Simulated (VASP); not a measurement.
**BaTiO3: relaxation of shape and atoms at fixed volume with PBE+U**

The system is BaTiO3.

```
Ba Ti O
1.0
     2.74516    1.58492    2.24146
    -2.74516    1.58492    2.24146
     0.00000   -3.16984    2.24146
Ba Ti O
1 1 3
Direct
  0.99578 0.99578 0.99578
  0.49585 0.49585 0.49585
  0.49570 0.49570 0.99567
  0.49570 0.99567 0.49570
  0.99567 0.49570 0.49570
```

```json
{"Program": "VASP 6.6.1", "Task": "relaxation of shape and atoms at fixed volume", "Functional": "PBE", "Potentials or basis": "VASP PAW PBE potentials, release 64 (Ba_sv, Ti_sv, O)", "Cutoff": "600 eV", "k mesh": "6 × 6 × 6", "Occupations": "gaussian, width 0.02 eV", "Spin": "no spin polarisation", "Hubbard terms": "Ti d U = 4.0 eV", "Dipole correction": "no", "Further INCAR settings": "ALGO = Normal; EDIFF = 1e-06; IBRION = 2; EDIFFG = -0.01; NSW = 50; ISIF = 4"}
```

```yaml
Pressure_after_relaxing: 28.0 GPa
Largest_force_after_relaxing: 0.009 eV/Å
Band_gap_on_the_k_mesh: 2.42 eV (least direct gap 2.51 eV)
```

Forces on the atoms (eV/Å):
```
Ba   0.000  0.000 -0.001
Ti   0.000  0.000 -0.009
O    0.000 -0.005  0.003
O   -0.004  0.002  0.003
O    0.004  0.002  0.003
```

Final structure:
```xyz
5
Lattice="2.7452 1.5849 2.2415 -2.7452 1.5849 2.2415 0.0000 -3.1698 2.2415" Properties=species:S:1:pos:R:3 pbc="T T T"
Ba    0.0000    0.0000    6.6960
Ti    0.0000    0.0000    3.3343
O     0.0000   -1.5848    4.4539
O    -1.3725    0.7924    4.4539
O     1.3725    0.7924    4.4539
```

Levels at points of the mesh, in eV from the valence-band top:
```tsv
k point	band 18	band 19	band 20	band 21	band 22	band 23
(0.00, 0.00, 0.00)	-0.09	-0.09	-0.09	2.42	2.42	2.42
(0.50, 0.00, 0.00)	-1.83	-0.78	-0.78	2.66	4.43	4.43
(0.50, 0.50, 0.00)	-0.82	-0.82	-0.11	4.45	4.45	4.91
(0.50, 0.50, 0.50)	0.00	0.00	0.00	5.23	5.23	5.23
```

Eigenvalues of the final occupation matrices:
```csv
site,spin,trace,eigenvalues
site 2 d,1,0.84,0.11 0.11 0.11 0.26 0.26
site 2 d,2,0.84,0.11 0.11 0.11 0.26 0.26
```

It took 26 s on 1 thread of Intel(R) Xeon(R) 6975P-C (Granite Rapids), on a shared host, peak memory 0.21 GiB.

Caveat: the relaxation stopped at its first step, so nothing moved; spin-orbit coupling is left out, which moves the levels of the heavy elements. A k mesh can miss the band edges.
